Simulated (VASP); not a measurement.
Set up this calculation in VASP 6.6.1, as the native input.

| Quantity | Value |
| --- | --- |
| Task | single point |
| Functional | LDA |
| Potentials or basis | VASP PAW LDA potentials, release 64 (Mn_pv) |
| Cutoff | 520 eV |
| k mesh | 17 × 17 × 9 |
| Occupations | fermi-dirac, width 0.1 eV |
| Spin | no spin polarisation |
| Dipole correction | no |
| Further INCAR settings | ALGO = Normal; EDIFF = 1e-06; NBANDS = 20 |

The structure of Mn lies in POSCAR:

```
Mn
1.0
    2.4325784454      0.0000000000      0.0000000000
   -1.2162892227      2.1066747304      0.0000000000
    0.0000000000      0.0000000000      3.9226422439
Mn
2
Direct
    0.3333333333      0.6666666667      0.2500000000
    0.6666666667      0.3333333333      0.7500000000
```

The input as run:

INCAR

```
SYSTEM = Mn
PREC = Accurate
ENCUT = 520
EDIFF = 1E-6
ISMEAR = -1
SIGMA = 0.1
LREAL = .False.
LASPH = .True.
NELM = 60
ALGO = Normal
ISIF = 2
LWAVE = .False.
LCHARG = .False.
GGA = CA
NBANDS = 20
```

KPOINTS

```
regular mesh
0
Gamma
  17 17 9
  0 0 0
```

Potentials or basis: VASP PAW LDA potentials, release 64 (Mn_pv).

Run with:

```console
$ cat potpaw_LDA.64/Mn_pv/POTCAR > POTCAR
$ mpirun -np 1 vasp_std > vasp.out
```

It gave:

The pressure is 0.5 GPa. The band gap on the k mesh is zero (band 13 reaches 12.21 eV, above the bottom of band 14 at 10.05 eV).

Caveat: the run has no spin polarisation.

Wall time 27 s on 1 thread of AMD EPYC 9R45 96-Core Processor (Zen 5) (shared host), peak memory 0.13 GiB.
